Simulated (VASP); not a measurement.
Here is a VASP 6.6.1 calculation.

INCAR

```
PREC = Accurate
ENCUT = 500
EDIFF = 1E-6
ISMEAR = 0
SIGMA = 0.2
LREAL = False
LASPH = True
NELM = 120
ALGO = Normal
ISIF = 2
LWAVE = False
LCHARG = False
GGA = PE
NBANDS = 23
GGA_COMPAT = False
```

File KPOINTS:

```
regular mesh
0
Gamma
  4 4 5
```

File POSCAR:

```
CaB6
1.0
    5.6475591273     -0.0000000031      0.0000000000
   -2.8237795609      4.8909296751      0.0000000000
    0.0000000000      0.0000000000      4.6244959413
Ca B
1 6
Direct
    0.0000000000      0.0000000000      0.5000000000
    0.7664383538      0.2335616462      0.5000000000
    0.7664383538      0.5328767076      0.5000000000
    0.4671232924      0.2335616462      0.5000000000
    0.2335616462      0.7664383538      0.5000000000
    0.2335616462      0.4671232924      0.5000000000
    0.5328767076      0.7664383538      0.5000000000
```

Potentials or basis: VASP PAW PBE potentials, release 64 (Ca_sv, B).

Run with:

```console
$ cat potpaw_PBE.64/Ca_sv/POTCAR potpaw_PBE.64/B/POTCAR > POTCAR
$ mpirun -np 1 vasp_std > vasp.out
```

Question: Predict the band gap on the k mesh.

Answer: Zero (bands 14 and 15 overlap by 1.39 eV).

Question: What does it give for the pressure?

Answer: 0.2 GPa.

Question: Estimate the largest force.

Answer: 0.006 eV/Å.

Stress tensor (GPa, compression positive):
```
0.14 0.00 0.00
0.00 0.14 0.00
0.00 0.00 0.32
```

Run time: the PBE single point behind this (7 atoms in its input) took 36 s of wall time on one MPI rank of Intel Xeon 8259CL. The host was shared with other jobs.
